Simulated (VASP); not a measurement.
Set up this calculation in VASP 6.6.1, as the native input.

* Task: single point
* Functional: PBE
* Potentials or basis: VASP PAW PBE potentials, release 64 (Co, Si, Ni)
* Cutoff: 520 eV
* k mesh: 8 × 8 × 8
* Occupations: gaussian, width 0.1 eV
* Spin: no spin polarisation
* Dipole correction: no
* k mesh for the DOS: 12 × 12 × 12
* Occupations for the DOS: tetrahedron
* Further INCAR settings: ALGO = Normal; EDIFF = 1e-06; NBANDS = 37

The system is CoSi2Ni.

```
Co Si Ni
1.0
     4.45904    0.00000   -0.00596
     0.00000    4.46669    0.00000
    -0.01706    0.00000    4.46996
Co Si Ni
2 4 2
Cartesian
  0.4574 3.8055 3.7943
  3.9845 1.5721 0.6697
  0.3977 1.5471 2.9406
  1.7883 0.6926 0.6749
  4.0443 3.7805 1.5234
  2.6537 2.9260 3.7891
  1.7799 2.8882 1.5793
  2.6621 0.6548 2.8847
```

One way to write it, as run:

POSCAR

```
CoSi2Ni
1.0
    4.4590381833      0.0000000000     -0.0059582205
    0.0000000000      4.4666930703      0.0000000000
   -0.0170638393      0.0000000000      4.4699592346
Co Si Ni
2 4 2
Direct
    0.1058356200      0.8519648573      0.8489794611
    0.8941643800      0.3519648573      0.1510205389
    0.0917120194      0.3463669059      0.6579742070
    0.4016216650      0.1550617765      0.1515160312
    0.9082879806      0.8463669059      0.3420257930
    0.5983783350      0.6550617765      0.8484839688
    0.4005161223      0.6466064603      0.3538507556
    0.5994838777      0.1466064603      0.6461492444
```

INCAR.step1

```
  ALGO = Normal
  EDIFF = 1E-6
  ENCUT = 520
  GGA = PE
  GGA_COMPAT = False
  ISIF = 2
  ISMEAR = 0
  LASPH = True
  LCHARG = True
  LMAXMIX = 4
  LORBIT = 11
  LREAL = False
  LWAVE = False
  NBANDS = 37
  NEDOS = 2001
  NELM = 120
  PREC = Accurate
  SIGMA = 0.1
```

KPOINTS.step1

```
k-points
0
Gamma
  8 8 8
```

INCAR.step2

```
  ALGO = Normal
  EDIFF = 1E-6
  ENCUT = 520
  GGA = PE
  GGA_COMPAT = False
  ICHARG = 11
  ISIF = 2
  ISMEAR = -5
  LASPH = True
  LCHARG = False
  LMAXMIX = 4
  LORBIT = 10
  LREAL = False
  LWAVE = False
  NBANDS = 37
  NEDOS = 1001
  NELM = 120
  PREC = Accurate
  SIGMA = 0.1
```

KPOINTS.step2

```
k-points
0
Gamma
  12 12 12
```

Potentials or basis: VASP PAW PBE potentials, release 64 (Co, Si, Ni).

Launch:

```console
$ cat potpaw_PBE.64/Co/POTCAR potpaw_PBE.64/Si/POTCAR potpaw_PBE.64/Ni/POTCAR > POTCAR
$ cp INCAR.step1 INCAR
$ cp KPOINTS.step1 KPOINTS
$ mpirun -np 1 vasp_std > vasp.out
$ cp INCAR.step2 INCAR
$ cp KPOINTS.step2 KPOINTS
$ mpirun -np 1 vasp_std > vasp.out
```

Results of the run:

```yaml
Valence_electrons_inside_the_program's_atomic_spheres: Co 8.58; Si 1.59; Ni 9.59
```

Caveat: the run has no spin polarisation.

Run time: 38 min on 1 thread of Intel Xeon 8259CL, on a shared host, peak memory 1.4 GiB.
